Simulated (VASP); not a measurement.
Input of a VASP 6.6.1 run:

INCAR

```
SYSTEM = CuAu3
  PREC = Accurate
  ENCUT = 600
  EDIFF = 1E-6
  ISMEAR = -1
  SIGMA = 0.3
  LREAL = .FALSE.
  LASPH = .TRUE.
  NELM = 120
  ALGO = Normal
  ISIF = 2
  LWAVE = .FALSE.
  LCHARG = .FALSE.
  GGA = PS
  NBANDS = 30
  GGA_COMPAT = .FALSE.
```

File KPOINTS:

```
Automatic mesh
0
G
  5 5 5
  0 0 0
```

Contents of POSCAR:

```
CuAu3
1.0
    3.9800000000      0.0000000000      0.0000000000
    0.0000000000      3.9800000000      0.0000000000
    0.0000000000      0.0000000000      3.9800000000
Cu Au
1 3
Direct
    0.0000000000      0.0000000000      0.0000000000
    0.0000000000      0.5000000000      0.5000000000
    0.5000000000      0.0000000000      0.5000000000
    0.5000000000      0.5000000000      0.0000000000
```

Potentials or basis: VASP PAW PBE potentials, release 64 (Cu, Au).

The run is started by

```bash
$ cat potpaw_PBE.64/Cu/POTCAR potpaw_PBE.64/Au/POTCAR > POTCAR
$ mpirun -np 1 vasp_std > vasp.out
```

(1) What does it give for the band gap on the k mesh?

(2) What does it give for the pressure?

Results:

(1) zero (bands 22 and 23 overlap by 0.99 eV).

(2) -0.3 GPa.

Caveat: so wide a smearing shifts energies and pressures; the PAW data sets were made with another functional, which shifts forces and pressure a little; spin-orbit coupling is left out, which moves the levels of the heavy elements.

The PBEsol single point behind this (4 atoms in its input) took 25 s of wall time on one MPI rank of Intel Xeon 8481C. The host was shared with other jobs.
